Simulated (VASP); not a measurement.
# In13Ga2As2P13 (an interface model) in VASP: single point with PBEsol+D3(BJ)

Aim: the single point of In13Ga2As2P13 (an interface model) with PBEsol+D3(BJ).

Program: VASP 6.6.1. These are calculated values, not measurements. Logs are shortened: lines on timing, memory, paths and dates and some standing lists are left out, and cuts for length are marked.

**1. The cell of the first run**

The cell holds layers of an interface, 30 atoms: a = 4.002 Å, b = 4.002 Å, c = 51.881 Å, α = 90.00°, β = 90.00°, γ = 120.00°.

**2. Single point, PBEsol+D3(BJ)**

INCAR

```
SYSTEM = In13Ga2As2P13
  PREC = Accurate
  ENCUT = 520
  EDIFF = 1E-6
  ISMEAR = -1
  SIGMA = 0.05
  LREAL = Auto
  LASPH = .True.
  NELM = 80
  ALGO = Normal
  ISIF = 2
  LWAVE = .False.
  LCHARG = .False.
  GGA = PS
  IVDW = 12
  NBANDS = 156
  KPAR = 2
```

KPOINTS

```
Automatic mesh
0
Gamma
  4 4 1
  0 0 0
```

POSCAR

```
In13Ga2As2P13
1.0
    2.8300000000     -2.8300000000      0.0000000000
    0.0000000000      2.8300000000     -2.8300000000
   29.9532430000     29.9532430000     29.9532430000
In P Ga As
13 13 2 2
Direct
    0.9935760000      0.9933970000      0.0003520000
    0.0065430000      0.0019930000      0.2013160000
    0.0010320000      0.9994230000      0.4034140000
    0.9912200000      0.9982070000      0.6049500000
    0.9963970000      0.0030930000      0.8059940000
    0.3307150000      0.6714150000      0.0671490000
    0.3313190000      0.6726300000      0.2692780000
    0.3406670000      0.6639610000      0.4710880000
    0.3194680000      0.6547770000      0.6721730000
    0.6616960000      0.3271180000      0.1343050000
    0.6601300000      0.3269230000      0.3356200000
    0.6533840000      0.3246930000      0.5377820000
    0.6565770000      0.3335670000      0.7393710000
    0.9958730000      0.9879660000      0.0507290000
    0.9954140000      0.9946160000      0.2517590000
    0.9951680000      0.0031040000      0.4534520000
    0.0068610000      0.0036240000      0.6547120000
    0.9954190000      0.9902650000      0.8569770000
    0.3375010000      0.6616280000      0.1171370000
    0.3325940000      0.6697740000      0.3192920000
    0.3367490000      0.6639470000      0.5203610000
    0.3229180000      0.6608310000      0.7225990000
    0.6660660000      0.3264720000      0.1844290000
    0.6668910000      0.3384840000      0.3865810000
    0.6771050000      0.3316170000      0.5878960000
    0.6695450000      0.3261560000      0.7903910000
    0.3390530000      0.6655130000      0.8739810000
    0.6578520000      0.3254220000      0.9377550000
    0.3373780000      0.6580560000      0.9217260000
    0.6715540000      0.3285490000      0.9845770000
```

Potentials or basis: VASP PAW PBE potentials, release 64 (In_d, P, Ga_d, As).

Run with:

```bash
> cat potpaw_PBE.64/In_d/POTCAR potpaw_PBE.64/P/POTCAR potpaw_PBE.64/Ga_d/POTCAR potpaw_PBE.64/As/POTCAR > POTCAR
> mpirun -np 2 vasp_std > vasp.out
```

OUTCAR:

```text
SYSTEM = In13Ga2As2P13
   PREC = Accurate
   ENCUT = 520
   EDIFF = 1E-6
   ISMEAR = -1
   LREAL = Auto
   LASPH = .True.
   NELM = 80
   ISIF = 2
   GGA = PS
   IVDW = 12
 IVDW          = 12

 ion  position               nearest neighbor table
   1  0.994  0.993  0.000-  30 2.42  30 2.45  30 2.49  14 2.61
   2  0.007  0.002  0.201-  23 2.45  23 2.47  23 2.50  15 2.62
   3  0.001  0.999  0.403-  24 2.45  24 2.47  24 2.49  16 2.60
   4  0.991  0.998  0.605-  25 2.41  25 2.48  25 2.54  17 2.58
   5  0.996  0.003  0.806-  26 2.39  26 2.47  26 2.48  18 2.65
   6  0.331  0.671  0.067-  14 2.41  14 2.46  14 2.52  19 2.59
[... 22 lines left out ...]
  29  0.337  0.658  0.922-  28 2.41  28 2.46  27 2.48  28 2.50
  30  0.672  0.329  0.985-   1 2.42  28 2.43   1 2.45   1 2.49

  LATTYP: Found a hexagonal cell.
 ALAT       =     4.0022243815
 C/A-ratio  =    12.9629260586

  Lattice vectors:

 A1 = (   2.8300000000,  -2.8300000000,   0.0000000000)
 A2 = (   0.0000000000,   2.8300000000,  -2.8300000000)
 A3 = (  29.9532430000,  29.9532430000,  29.9532430000)

Analysis of symmetry for initial positions (statically):
=====================================================================
 Subroutine PRICEL returns:
 Original cell was already a primitive cell.

 Routine SETGRP: Setting up the symmetry group for a
 hexagonal supercell.

 Subroutine GETGRP returns: Found  1 space group operations
 (whereof  1 operations were pure point group operations)
 out of a pool of 24 trial point group operations.

The static configuration has the point symmetry C_1 .

Analysis of symmetry for dynamics (positions and initial velocities):
=====================================================================
 Subroutine PRICEL returns:
 Original cell was already a primitive cell.

 Routine SETGRP: Setting up the symmetry group for a
 hexagonal supercell.

 Subroutine GETGRP returns: Found  1 space group operations
 (whereof  1 operations were pure point group operations)
 out of a pool of 24 trial point group operations.

The dynamic configuration has the point symmetry C_1 .

 Subroutine INISYM returns: Found  1 space group operations
 (whereof  1 operations are pure point group operations),
 and found     1 'primitive' translations

----------------------------------------------------------------------------------------

                                     Primitive cell

  volume of cell :     719.6776

  direct lattice vectors                    reciprocal lattice vectors
     2.830000000 -2.830000000  0.000000000     0.235571260 -0.117785630 -0.117785630
     0.000000000  2.830000000 -2.830000000     0.117785630  0.117785630 -0.235571260
    29.953243000 29.953243000 29.953243000     0.011128456  0.011128456  0.011128456

  length of vectors
     4.002224382  4.002224382 51.880538727     0.288514693  0.288514693  0.019275050

  position of ions in fractional coordinates (direct lattice)
     0.993576000  0.993397000  0.000352000
     0.006543000  0.001993000  0.201316000
     0.001032000  0.999423000  0.403414000
     0.991220000  0.998207000  0.604950000
     0.996397000  0.003093000  0.805994000
     0.330715000  0.671415000  0.067149000
[... 22 lines left out ...]
     0.337378000  0.658056000  0.921726000
     0.671554000  0.328549000  0.984577000

  ion indices of the primitive-cell ions
   primitive index   ion index
                 1           1
                 2           2
                 3           3
                 4           4
                 5           5
                 6           6
[... 22 lines left out ...]
                29          29
                30          30

----------------------------------------------------------------------------------------

 KPOINTS: Automatic mesh

Automatic generation of k-mesh.
 Grid dimensions read from file:
 generate k-points for:    4    4    1

 Generating k-lattice:

  Cartesian coordinates                     Fractional coordinates (reciprocal lattice)
     0.058892815 -0.029446408 -0.029446408     0.250000000  0.000000000  0.000000000
     0.029446408  0.029446408 -0.058892815     0.000000000  0.250000000  0.000000000
     0.011128456  0.011128456  0.011128456     0.000000000  0.000000000  1.000000000

  Length of vectors
     0.072128673  0.072128673  0.019275050

  Shift w.r.t. Gamma in fractional coordinates (k-lattice)
     0.000000000  0.000000000  0.000000000

 Subroutine IBZKPT returns following result:
 ===========================================

 Found     10 irreducible k-points:

 Following reciprocal coordinates:
            Coordinates               Weight
  0.000000  0.000000  0.000000      1.000000
  0.250000  0.000000  0.000000      2.000000
  0.000000  0.250000  0.000000      2.000000
 -0.250000  0.250000  0.000000      2.000000
  0.500000  0.000000  0.000000      1.000000
  0.000000  0.500000  0.000000      1.000000
  0.500000  0.500000  0.000000      1.000000
  0.250000  0.250000  0.000000      2.000000
 -0.250000  0.500000  0.000000      2.000000
  0.500000  0.250000  0.000000      2.000000
   k-points           NKPTS =     10   k-points in BZ     NKDIM =     10   number of bands    NBANDS=    156
   number of dos      NEDOS =    301   number of ions     NIONS =     30
   total plane-waves  NPLWV = 352800
   dimension x,y,z NGX =    30 NGY =   30 NGZ =  392
   dimension x,y,z NGXF=    60 NGYF=   60 NGZF=  784
   ions per type =              13  13   2   2
   NGX,Y,Z   is equivalent  to a cutoff of  12.46, 12.46, 12.56 a.u.
   NGXF,Y,Z  is equivalent  to a cutoff of  24.92, 24.92, 25.12 a.u.
 SYSTEM =  In13Ga2As2P13
   PREC   = accura    normal or accurate (medium, high low for compatibility)
   ISTART =      0    job   : 0-new  1-cont  2-samecut
   ICHARG =      2    charge: 1-file 2-atom 10-const
   ISPIN  =      1    spin polarized calculation?
   LNONCOLLINEAR =      F non collinear calculations
   LSORBIT =      F    spin-orbit coupling
   LASPH  =      T    aspherical Exc in radial PAW
   ENCUT  =  520.0 eV  38.22 Ry    6.18 a.u.   7.44  7.44 96.46*2*pi/ulx,y,z
   NELM   =     80;   NELMIN=  2; NELMDL= -5     # of ELM steps
   EDIFF  = 0.1E-05   stopping-criterion for ELM
   LREAL  =      T    real-space projection
   EDIFFG = 0.1E-04   stopping-criterion for IOM
   NSW    =      0    number of steps for IOM
   IBRION =     -1    ionic relax: 0-MD 1-quasi-New 2-CG
   NFREE  =      0    steps in history (QN), initial steepest desc. (CG)
   ISIF   =      2    stress and relaxation
   ISYM   =      2    0-nonsym 1-usesym 2-fastsym
   POTIM  = 0.5000    time-step for ionic-motion
   TEBEG  =    0.0;   TEEND  =   0.0 temperature during run
   PSTRESS=    0.0 pullay stress
   NELECT =     270.0000    total number of electrons
   NUPDOWN=      -1.0000    fix difference up-down
   EMIN   =  10.00;   EMAX   =-10.00  energy-range for DOS
   EFERMI =   0.00;   METHOD = LEGACY
   ISMEAR =    -1;   SIGMA  =   0.05  broadening in eV -4-tet -1-fermi 0-gaus
   EFERMI_NEDOS =   21; number of points for ismear=-14 and -15
   IALGO  =     38    algorithm
   IMIX   =      4    mixing-type and parameters
     AMIX     =   0.40;   BMIX     =  1.00
     AMIX_MAG =   1.60;   BMIX_MAG =  1.00
  volume/ion in A,a.u.               =      23.99       161.89
  Fermi-wavevector in a.u.,A,eV,Ry     =   1.180729  2.231254 18.968155  1.394120
  Thomas-Fermi vector in A             =   2.317016
   LORBIT       =      0    0 simple, 1 ext, 2 COOP (PROOUT), +10 PAW based schemes
   GGA     = PS    functional components
   LHFCALC =     F    Hartree Fock is set to
   AEXX    =    0.0000 exact exchange contribution
   IVDW    =    12    specifies the selected vdW correction
   LEPSILON=     F    determine dielectric tensor
   LRPA    =     F    only Hartree local field effects (RPA)
 non-spin polarized calculation
  energy-cutoff  :      520.00
  volume of cell :      719.68
 maximum number of plane-waves:     19459
 NGX is ok and might be reduce to    30

 number of electron     270.0000014 magnetization

 Free energy of the ion-electron system (eV)
  ---------------------------------------------------
  ext. energy  EPLUGINS =         0.00000000
  ---------------------------------------------------
  free energy    TOTEN  =      -134.42811155 eV

  energy without entropy =     -134.42733085  energy(sigma->0) =     -134.42772120

 E-fermi :   5.7790     XC(G=0):  -9.6568

 val. band max:        5.5125401051   @ k =   0.0000   0.0000   0.0000
 cond. band min:       6.0090154969   @ k =   0.0000   0.0000   0.0000
 fundamental gap:      0.4964753918
 Fermi energy:         5.7789768709

 k-point     1 :       0.0000    0.0000    0.0000
  band No.  band energies     occupation
      1      -9.4865      2.00000
      2      -9.3934      2.00000
      3      -9.3808      2.00000
      4      -9.3724      2.00000
      5      -9.3447      2.00000
      6      -9.3316      2.00000
[... 139 lines left out ...]
    146       7.3540      0.00000
    147       7.3786      0.00000

 k-point     2 :       0.2500    0.0000    0.0000
  band No.  band energies     occupation
      1      -9.5607      2.00000
      2      -9.4372      2.00000
      3      -9.3753      2.00000
      4      -9.3714      2.00000
      5      -9.3286      2.00000
      6      -9.3207      2.00000
[... 1339 lines left out ...]
    146       8.2421      0.00000
    147       8.4320      0.00000
 [bands above 147 left out]

------------------------ aborting loop because EDIFF is reached ----------------------------------------

 Edisp (eV)   -9.26782

 E8    (eV) :    -6.2160

  FORCE on cell =-STRESS in cart. coord.  units (eV):
  Direction    XX          YY          ZZ          XY          YZ          ZX
  --------------------------------------------------------------------------------------
  -------------------------------------------------------------------------------------
  Total       8.51405     8.75360     8.67434   -14.23793   -16.14085   -10.80897
  in kB      18.95434    19.48764    19.31119   -31.69709   -35.93347   -24.06339
  external pressure =       19.25 kB  Pullay stress =        0.00 kB

 VOLUME and BASIS-vectors are now :
 -----------------------------------------------------------------------------
  energy-cutoff  :      520.00
  volume of cell :      719.68
      direct lattice vectors                 reciprocal lattice vectors
     2.830000000 -2.830000000  0.000000000     0.235571260 -0.117785630 -0.117785630
     0.000000000  2.830000000 -2.830000000     0.117785630  0.117785630 -0.235571260
    29.953243000 29.953243000 29.953243000     0.011128456  0.011128456  0.011128456

 POSITION                                       TOTAL-FORCE (eV/Angst)
 -----------------------------------------------------------------------------------
      2.82236      0.01004     -2.80077         1.382208      0.580837      0.919510
      6.04858      6.01719      6.02443         0.178428      0.352781      0.620434
     12.08648     14.90900      9.25519         0.290949      0.500836      0.149232
     20.92537     18.13999     15.29529         0.786904     -0.287446      0.328904
     26.96194     21.33108     24.13338         0.858986      0.061079      0.971587
      2.94725      2.97551      0.11123         0.411628     -0.076152      0.864348
[... 22 lines left out ...]
     28.56346     28.51620     25.74638        -0.341653      0.331208     -0.087438
     31.39177     28.52057     28.56148        -1.098501     -0.289938     -0.612788
 -----------------------------------------------------------------------------------
    total drift:                                0.011215      0.015630     -0.028980

  FREE ENERGIE OF THE ION-ELECTRON SYSTEM (eV)
  ---------------------------------------------------
  free  energy   TOTEN  =      -143.6959332946 eV

  energy  without entropy=     -143.6951525940  energy(sigma->0) =     -143.69554294
```

It took 11 min on 2 MPI ranks of Intel Xeon 6975P-C (Granite Rapids), shared host; peak memory 1.2 GiB.

What came out:

* Free energy: -143.6959 eV
* Pressure: 1.9 GPa
* Largest force: 1.759 eV/Å
* Band gap on the k mesh: 0.50 eV
* Dispersion energy per atom: -0.309 eV

Forces in eV/Å, atoms in the order of the input:
```
In   1.382  0.581  0.920
In   0.178  0.353  0.620
In   0.291  0.501  0.149
In   0.787 -0.287  0.329
In   0.859  0.061  0.972
In   0.412 -0.076  0.864
In   0.159 -0.023  0.482
In  -0.226  0.525 -0.030
In   0.814  0.219 -0.114
In   0.524  0.067  0.278
In   0.698  0.654  0.228
In   0.705 -0.032  0.129
In   0.454  0.256  0.614
P   -0.427  0.034 -0.895
P   -0.216 -0.057 -0.579
P    0.104 -0.675 -0.099
P   -0.723 -0.108  0.226
P    0.491  0.278  0.143
P   -0.519 -0.022 -0.245
P   -0.561 -0.502 -0.099
P   -0.533  0.156  0.003
P   -0.371 -0.237 -0.544
P   -0.131 -0.283 -0.562
P   -0.442 -0.624 -0.268
P   -0.861  0.238 -0.394
P   -0.893 -0.044 -0.965
Ga  -0.640 -0.454 -0.319
Ga   0.125 -0.540 -0.144
As  -0.342  0.331 -0.087
As  -1.099 -0.290 -0.613
```

Stress tensor (GPa, compression positive):
```
 1.90 -3.17 -2.41
-3.17  1.95 -3.59
-2.41 -3.59  1.93
```

Caveat: the k points lie up to 0.45 Å⁻¹ apart; three body term missing; semilocal functionals underestimate gaps, and a narrow one can read as zero; the PAW data sets were made with another functional, which shifts forces and pressure a little; spin-orbit coupling is left out, which moves the levels of the heavy elements.
